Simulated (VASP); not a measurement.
# HfO2 (Fm-3m) in VASP: notebook, part 2 of 2

VASP 6.6.1. The steps go on from the part before.

### 4 Elastic constants, PBEsol

This run uses another cell than the first one, of 10.57 Å³/atom.

INCAR reads:

```
SYSTEM = HfO2
PREC     = Accurate       ! precision mode
ENCUT    = 600            ! plane-wave cutoff, eV
EDIFF    = 1E-8           ! SCF threshold, eV
ISMEAR   = 0              ! smearing method
SIGMA    = 0.01           ! smearing width, eV
LREAL    = .False.        ! projectors in reciprocal space
LASPH    = .True.         ! aspherical terms in the spheres
NELM     = 100            ! most SCF steps
ALGO     = Normal         ! electronic algorithm
ISIF     = 3              ! what is computed and relaxed
LWAVE    = .False.        ! write WAVECAR
LCHARG   = .False.        ! write CHGCAR
GGA      = PS             ! functional
IBRION   = 6              ! ionic algorithm
NFREE    = 2            
POTIM    = 0.015          ! step
NSW      = 1              ! ionic steps
```

KPOINTS reads:

```
regular mesh
0
Gamma
  8 8 8
  0 0 0
```

POSCAR reads:

```
HfO2
1.0
    0.0000000000      2.5125949983      2.5125949983
    2.5125949983      0.0000000000      2.5125949983
    2.5125949983      2.5125949983      0.0000000000
Hf O
1 2
Direct
    0.0000000000      0.0000000000      0.0000000000
    0.2500000000      0.2500000000      0.2500000000
    0.7500000000      0.7500000000      0.7500000000
```

Potentials or basis: VASP PAW PBE potentials, release 64 (Hf_pv, O).

Command:

```bash
cat potpaw_PBE.64/Hf_pv/POTCAR potpaw_PBE.64/O/POTCAR > POTCAR
mpirun -np 1 vasp_std > vasp.out
```

OUTCAR:

```text
SYSTEM = HfO2
   PREC = Accurate
   ENCUT = 600
   EDIFF = 1E-8
   ISMEAR = 0
   LREAL = .False.
   LASPH = .True.
   NELM = 100
   ISIF = 3
   GGA = PS
   IBRION = 6
   NFREE = 2
   POTIM = 0.015
   NSW = 1

 ion  position               nearest neighbor table
   1  0.000  0.000  0.000-   3 2.18   3 2.18   3 2.18   2 2.18   3 2.18   2 2.18   2 2.18   2 2.18

   2  0.250  0.250  0.250-   1 2.18   1 2.18   1 2.18   1 2.18
   3  0.750  0.750  0.750-   1 2.18   1 2.18   1 2.18   1 2.18

  LATTYP: Found a face centered cubic cell.
 ALAT       =     5.0251899966

  Lattice vectors:

 A1 = (   0.0000000000,   2.5125949983,   2.5125949983)
 A2 = (   2.5125949983,   0.0000000000,   2.5125949983)
 A3 = (   2.5125949983,   2.5125949983,   0.0000000000)

Analysis of symmetry for initial positions (statically):
=====================================================================
 Subroutine PRICEL returns:
 Original cell was already a primitive cell.

 Routine SETGRP: Setting up the symmetry group for a
 face centered cubic supercell.

 Subroutine GETGRP returns: Found 48 space group operations
 (whereof 48 operations were pure point group operations)
 out of a pool of 48 trial point group operations.

The static configuration has the point symmetry O_h .

Analysis of symmetry for dynamics (positions and initial velocities):
=====================================================================
[... 826 lines left out ...]
  FREE ENERGIE OF THE ION-ELECTRON SYSTEM (eV)
  ---------------------------------------------------
  free  energy   TOTEN  =       -31.6404698569 eV

  energy  without entropy=      -31.6404698569  energy(sigma->0) =      -31.64046986

 INTERNAL STRAIN TENSORS FROM STRAINED CELLS
 ============================================

 INTERNAL STRAIN TENSOR FOR ION    1 for displacements in x,y,z  (eV/Angst):
          X           Y           Z          XY          YZ          ZX
  --------------------------------------------------------------------------------
  x    -0.00000     0.00000    -0.00000    -0.00000    -0.00000    -0.00000
  y     0.00000     0.00000     0.00000     0.00000     0.00000     0.00000
  z     0.00000    -0.00000     0.00000    -0.00000     0.00000     0.00000

 INTERNAL STRAIN TENSORS FROM DISPLACED ATOMS
 ============================================

 INTERNAL STRAIN TENSOR FOR ION    1 for displacements in x,y,z  (eV/Angst):
          X           Y           Z          XY          YZ          ZX
  --------------------------------------------------------------------------------
  x     0.00000     0.00000     0.00000     0.00000     0.00000     0.00000
  y     0.00000     0.00000     0.00000     0.00000     0.00000     0.00000
  z     0.00000     0.00000     0.00000     0.00000     0.00000     0.00000

 INTERNAL STRAIN TENSOR FOR ION    3 for displacements in x,y,z  (eV/Angst):
          X           Y           Z          XY          YZ          ZX
  --------------------------------------------------------------------------------
  x    -0.00000    -0.00000    -0.00000     0.00000     7.94651     0.00000
  y    -0.00000     0.00000    -0.00000     0.00000     0.00000     7.94651
  z    -0.00000    -0.00000    -0.00000     7.94651     0.00000     0.00000

 Eigenvectors and eigenvalues of the dynamical matrix
 ----------------------------------------------------

   1 f  =   17.601890 THz   110.595938 2PiTHz  587.135858 cm-1    72.795536 meV
             X         Y         Z           dx          dy          dz
      0.000000  0.000000  0.000000    -0.000000    0.000000    0.000000
      1.256297  1.256297  1.256297    -0.000000    0.000000   -0.707107
      3.768892  3.768892  3.768892     0.000000   -0.000000    0.707107
[... 43 lines left out ...]
   9 f/i=    0.004359 THz     0.027387 2PiTHz    0.145391 cm-1     0.018026 meV
             X         Y         Z           dx          dy          dz
      0.000000  0.000000  0.000000     0.463257   -0.795574   -0.000179
      1.256297  1.256297  1.256297     0.138930   -0.238591   -0.000054
      3.768892  3.768892  3.768892     0.138930   -0.238591   -0.000054

--------------------------------------------------------------------------------------------------------

 ELASTIC MODULI CONTR FROM IONIC RELAXATION (kBar)
 Direction    XX          YY          ZZ          XY          YZ          ZX
 --------------------------------------------------------------------------------
 XX          -0.0000     -0.0000     -0.0000      0.0000      0.0000      0.0000
 YY          -0.0000     -0.0000     -0.0000      0.0000      0.0000     -0.0000
 ZZ          -0.0000     -0.0000     -0.0000      0.0000      0.0000      0.0000
 XY           0.0000      0.0000      0.0000   -314.4555     -0.0000     -0.0000
 YZ           0.0000      0.0000      0.0000     -0.0000   -314.4555     -0.0000
 ZX           0.0000     -0.0000      0.0000     -0.0000      0.0000   -314.4555
 --------------------------------------------------------------------------------

 TOTAL ELASTIC MODULI (kBar)
 Direction    XX          YY          ZZ          XY          YZ          ZX
 --------------------------------------------------------------------------------
 XX        5903.6245   1071.0099   1071.0099     -0.0000      0.0000      0.0000
 YY        1071.0099   5903.6245   1071.0099      0.0000      0.0000     -0.0000
 ZZ        1071.0099   1071.0099   5903.6245      0.0000      0.0000      0.0000
 XY          -0.0000      0.0000      0.0000    722.0870     -0.0000     -0.0000
 YZ           0.0000      0.0000      0.0000     -0.0000    722.0870     -0.0000
 ZX           0.0000     -0.0000      0.0000     -0.0000      0.0000    722.0870
 --------------------------------------------------------------------------------
```

OSZICAR:

```text
N       E                     dE             d eps       ncg     rms          rms(c)
DAV:   1     0.113040092190E+03    0.11304E+03   -0.14189E+04   870   0.163E+03
DAV:   2    -0.326800083377E+02   -0.14572E+03   -0.14274E+03  1116   0.344E+02
DAV:   3    -0.368321842103E+02   -0.41522E+01   -0.41482E+01  1080   0.571E+01
[... 208 lines left out ...]
DAV:   3    -0.316405074270E+02    0.62922E-03   -0.12284E-03  3305   0.347E-01    0.334E-01
DAV:   4    -0.316404707576E+02    0.36669E-04   -0.43292E-04  4012   0.186E-01    0.553E-02
DAV:   5    -0.316404709348E+02   -0.17722E-06   -0.32058E-05  3165   0.488E-02    0.201E-02
DAV:   6    -0.316404699063E+02    0.10285E-05   -0.34846E-06  3879   0.180E-02    0.990E-03
DAV:   7    -0.316404698530E+02    0.53322E-07   -0.76741E-07  3158   0.778E-03    0.232E-03
DAV:   8    -0.316404698569E+02   -0.39249E-08   -0.33818E-08  3914   0.183E-03
  17 F= -.31640470E+02 E0= -.31640470E+02  d E =-.651505E-70
```

stdout:

```text
POSCAR found type information on POSCAR HfO
 POSCAR found :  2 types and       3 ions
 scaLAPACK will be used
 -----------------------------------------------------------------------------
|                                                                             |
|                                                                             |
|     You enforced a specific xc type in the INCAR file but a different       |
|     I HOPE YOU KNOW WHAT YOU ARE DOING!                                     |
[... 32 lines left out ...]
 Finite differences progress:
 bond charge predicted
 Finite differences progress:
 bond charge predicted
 Finite differences progress:
 bond charge predicted
 Finite differences progress:
 bond charge predicted
 Finite differences progress:
 bond charge predicted
 Finite differences progress:
 bond charge predicted
 Finite differences progress:
```

Wall time 10 min (1 thread of AMD EPYC 7R43 (Zen 3), shared host); peak memory 0.26 GiB.

What came out:

* Elastic constants C11, C12, C44: 590, 107, 72 GPa
* Voigt bulk modulus: 268 GPa
* Highest phonon frequency at Γ, LO-TO splitting left out: 587 cm⁻¹

Phonon frequencies in cm⁻¹ (negative: imaginary):
| q point | frequencies |
| --- | --- |
| (0.000, 0.000, 0.000) | 0 0 0 244 244 244 587 587 587 |

Elastic tensor in Voigt notation (GPa, in the Cartesian axes of the cell as first typed):
```
590 107 107   0   0   0
107 590 107   0   0   0
107 107 590   0   0   0
  0   0   0  72   0   0
  0   0   0   0  72   0
  0   0   0   0   0  72
```

Clamped-ion elastic tensor (GPa):
```
590 107 107   0   0   0
107 590 107   0   0   0
107 107 590   0   0   0
  0   0   0 104   0   0
  0   0   0   0 104   0
  0   0   0   0   0 104
```

Caveat: the cell is under stress, which shifts elastic constants; the PAW data sets were made with another functional, which shifts forces and pressure a little; spin-orbit coupling is left out, which moves the levels of the heavy elements.
